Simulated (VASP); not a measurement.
# InAs in VASP: notebook, part 2 of 2

VASP 6.6.1. Earlier steps stand in the parts before.

### 4 Single point, PBE+D3(BJ)

INCAR reads:

```
SYSTEM = InAs
ALGO = Normal ; DIPOL = 0.5 0.5 0.398
EDIFF = 1E-6 ; ENCUT = 400
GGA = PE ; GGA_COMPAT = .FALSE.
IDIPOL = 3 ; ISIF = 2
ISMEAR = 0 ; IVDW = 12
LASPH = .TRUE. ; LCHARG = .TRUE.
LDIPOL = .TRUE. ; LELF = .TRUE.
LREAL = .FALSE. ; LVACPOTAV = .TRUE.
LVHAR = .TRUE. ; LWAVE = .FALSE.
NBANDS = 26 ; NELM = 120
NELMDL = -8 ; PREC = Accurate
SIGMA = 0.05
```

KPOINTS reads:

```
k-points
0
G
  6 6 1
  0 0 0
```

POSCAR reads:

```
InAs
1.0
    4.3353559979      0.0000000000      0.0000000000
   -2.1676779990      3.7545284287      0.0000000000
    0.0000000000      0.0000000000     18.8390615430
In As
2 2
Direct
    0.3333333333      0.6666666667      0.2744048986
    0.2222222222      0.7777777778      0.5562411651
    0.6666666667      0.3333333333      0.2388654015
    0.5555555556      0.4444444444      0.5207016681
```

Potentials or basis: VASP PAW PBE potentials, release 64 (In_d, As).

Command:

```sh
$ cat potpaw_PBE.64/In_d/POTCAR potpaw_PBE.64/As/POTCAR > POTCAR
$ mpirun -np 1 vasp_std > vasp.out
```

OUTCAR:

```text
SYSTEM = InAs
   EDIFF = 1E-6
   ENCUT = 400
   GGA = PE
   ISIF = 2
   ISMEAR = 0
   IVDW = 12
   LASPH = .TRUE.
   LREAL = .FALSE.
   NELM = 120
   NELMDL = -8
   PREC = Accurate
 IVDW          = 12

 ion  position               nearest neighbor table
   1  0.333  0.667  0.274-   3 2.59   3 2.59   3 2.59
   2  0.222  0.778  0.556-   4 2.59   4 2.59   4 2.59
   3  0.667  0.333  0.239-   1 2.59   1 2.59   1 2.59
   4  0.556  0.444  0.521-   2 2.59   2 2.59   2 2.59

  LATTYP: Found a hexagonal cell.
 ALAT       =     4.3353559979
 C/A-ratio  =     4.3454474216

  Lattice vectors:

 A1 = (   4.3353559979,   0.0000000000,   0.0000000000)
 A2 = (  -2.1676779990,   3.7545284287,   0.0000000000)
 A3 = (   0.0000000000,   0.0000000000,  18.8390615430)

Analysis of symmetry for initial positions (statically):
=====================================================================
 Subroutine PRICEL returns:
 Original cell was already a primitive cell.

 Routine SETGRP: Setting up the symmetry group for a
 hexagonal supercell.

 Subroutine GETGRP returns: Found  2 space group operations
 (whereof  2 operations were pure point group operations)
 out of a pool of 24 trial point group operations.

The static configuration has the point symmetry C_1h.

Analysis of symmetry for dynamics (positions and initial velocities):
=====================================================================
 Subroutine PRICEL returns:
 Original cell was already a primitive cell.

 Routine SETGRP: Setting up the symmetry group for a
 hexagonal supercell.

 Subroutine GETGRP returns: Found  2 space group operations
 (whereof  2 operations were pure point group operations)
 out of a pool of 24 trial point group operations.

The dynamic configuration has the point symmetry C_1h.

 Subroutine INISYM returns: Found  2 space group operations
 (whereof  2 operations are pure point group operations),
 and found     1 'primitive' translations

[... 107 lines left out ...]
  volume/ion in A,a.u.               =      76.66       517.34
  Fermi-wavevector in a.u.,A,eV,Ry     =   0.801609  1.514821  8.742788  0.642577
  Thomas-Fermi vector in A             =   1.909128
   LORBIT       =      0    0 simple, 1 ext, 2 COOP (PROOUT), +10 PAW based schemes
   GGA     = PE    functional components
   LHFCALC =     F    Hartree Fock is set to
   AEXX    =    0.0000 exact exchange contribution
   IVDW    =    12    specifies the selected vdW correction
   LEPSILON=     F    determine dielectric tensor
   LRPA    =     F    only Hartree local field effects (RPA)
 non-spin polarized calculation
 Gauss-broadening in eV      SIGMA  =   0.05
  energy-cutoff  :      400.00
  volume of cell :      306.65
 maximum number of plane-waves:      5613
   NGX = 15   NGY = 15   NGZ = 61

 number of electron      36.0000001 magnetization

 dipolmoment           0.000000      0.000000     -0.153935 electrons x Angstroem

 Free energy of the ion-electron system (eV)
  ---------------------------------------------------
  ext. energy  EPLUGINS =         0.00000000
  ---------------------------------------------------
  free energy    TOTEN  =       -13.81824285 eV

  energy without entropy =      -13.81724395  energy(sigma->0) =      -13.81774340

 E-fermi :  -1.3119     XC(G=0):  -4.2704

 val. band max:       -1.3672506688   @ k =   0.0000   0.0000   0.0000
 cond. band min:      -1.2732542287   @ k =   0.0000   0.0000   0.0000
 fundamental gap:      0.0939964401
 Fermi energy:        -1.3118575081

 k-point     1 :       0.0000    0.0000    0.0000
  band No.  band energies     occupation
      1     -16.2053      2.00000
      2     -16.0911      2.00000
      3     -16.0907      2.00000
      4     -16.0055      2.00000
      5     -16.0047      2.00000
      6     -15.4566      2.00000
[... 366 lines left out ...]
     25       4.3725      0.00000
     26       4.9531      0.00000

------------------------ aborting loop because EDIFF is reached ----------------------------------------

 Edisp (eV)   -0.64531

 E8    (eV) :    -0.3047

  FORCE on cell =-STRESS in cart. coord.  units (eV):
  Direction    XX          YY          ZZ          XY          YZ          ZX
  --------------------------------------------------------------------------------------
  -------------------------------------------------------------------------------------
  Total      -0.03211    -0.02377    -0.44128     0.00722     0.03312    -0.05736
  in kB      -0.16777    -0.12418    -2.30558     0.03775     0.17303    -0.29970
  external pressure =       -0.87 kB  Pullay stress =        0.00 kB

 VOLUME and BASIS-vectors are now :
 -----------------------------------------------------------------------------
  energy-cutoff  :      400.00
  volume of cell :      306.65
      direct lattice vectors                 reciprocal lattice vectors
     4.335355998  0.000000000  0.000000000     0.230661565  0.133172517  0.000000000
    -2.167677999  3.754528429  0.000000000     0.000000000  0.266345033  0.000000000
     0.000000000  0.000000000 18.839061543     0.000000000  0.000000000  0.053081200

 POSITION                                       TOTAL-FORCE (eV/Angst)
 -----------------------------------------------------------------------------------
     -0.00000      2.50302      5.16953         0.004206     -0.002428      0.093681
     -0.72256      2.92019     10.47906         0.003969     -0.002291     -0.019450
      2.16768      1.25151      4.50000         0.007492     -0.004325     -0.010416
      1.44512      1.66868      9.80953        -0.015666      0.009045     -0.063815
 -----------------------------------------------------------------------------------
    total drift:                                0.000116     -0.000067     -0.001811

  FREE ENERGIE OF THE ION-ELECTRON SYSTEM (eV)
  ---------------------------------------------------
  free  energy   TOTEN  =       -14.4635537673 eV

  energy  without entropy=      -14.4625548591  energy(sigma->0) =      -14.46305431

 vacuum level on the upper side and lower side of the slab         2.393         4.105
```

OSZICAR:

```text
N       E                     dE             d eps       ncg     rms          rms(c)
DAV:   1     0.251213208211E+03    0.25121E+03   -0.13092E+04   708   0.948E+02
DAV:   2     0.101630142494E+02   -0.24105E+03   -0.23544E+03   760   0.270E+02
DAV:   3    -0.137925121353E+02   -0.23956E+02   -0.23837E+02   818   0.112E+02
[... 17 lines left out ...]
DAV:  21    -0.138182108644E+02   -0.52380E-04   -0.19474E-06   636   0.571E-03    0.120E-03
DAV:  22    -0.138182331999E+02   -0.22335E-04   -0.94957E-07   614   0.427E-03    0.676E-04
DAV:  23    -0.138182396982E+02   -0.64982E-05   -0.23566E-07   550   0.216E-03    0.350E-04
DAV:  24    -0.138182424431E+02   -0.27449E-05   -0.25370E-07   540   0.153E-03    0.212E-04
DAV:  25    -0.138182428542E+02   -0.41112E-06   -0.35230E-08   556   0.126E-03
   1 F= -.14463554E+02 E0= -.14463054E+02  d E =-.998908E-03
```

stdout:

```text
POSCAR found type information on POSCAR InAs
 POSCAR found :  2 types and       4 ions
 scaLAPACK will be used
 LDA part: xc-table for (Slater+PW92), standard interpolation
 POSCAR, INCAR and KPOINTS ok, starting setup
 FFT: planning ... GRIDC
 FFT: planning ... GRID_SOFT
 FFT: planning ... GRID
 WAVECAR not read
 entering main loop
 -----------------------------------------------------------------------------
|                                                                             |
|           W    W    AA    RRRRR   N    N  II  N    N   GGGG   !!!           |
|           W    W   A  A   R    R  NN   N  II  NN   N  G    G  !!!           |
|           W    W  A    A  R    R  N N  N  II  N N  N  G       !!!           |
|           W WW W  AAAAAA  RRRRR   N  N N  II  N  N N  G  GGG   !            |
|           WW  WW  A    A  R   R   N   NN  II  N   NN  G    G                |
|           W    W  A    A  R    R  N    N  II  N    N   GGGG   !!!           |
|                                                                             |
|     Did not find any points to average over, which means that no vacuum     |
|     field-free region was found. Please increase the size of  your cell     |
|     in the dimension of the dipole correction to obtain accurate            |
|     workfunction values.                                                    |
|                                                                             |
 -----------------------------------------------------------------------------
```

Wall time 2 min (1 thread of Intel Xeon Platinum 8488C (Sapphire Rapids), shared host); peak memory 0.33 GiB.

What came out:

```yaml
Free_energy: -14.4636 eV
Largest_force: 0.094 eV/Å
Band_gap_on_the_k_mesh: 0.09 eV, direct
Dispersion_energy_per_atom: -0.161 eV
```

Forces on the atoms (eV/Å):
```
In   0.004 -0.002  0.094
In   0.004 -0.002 -0.019
As   0.007 -0.004 -0.010
As  -0.016  0.009 -0.064
```

Caveat: spin-orbit coupling is left out, which moves the levels of the heavy elements.
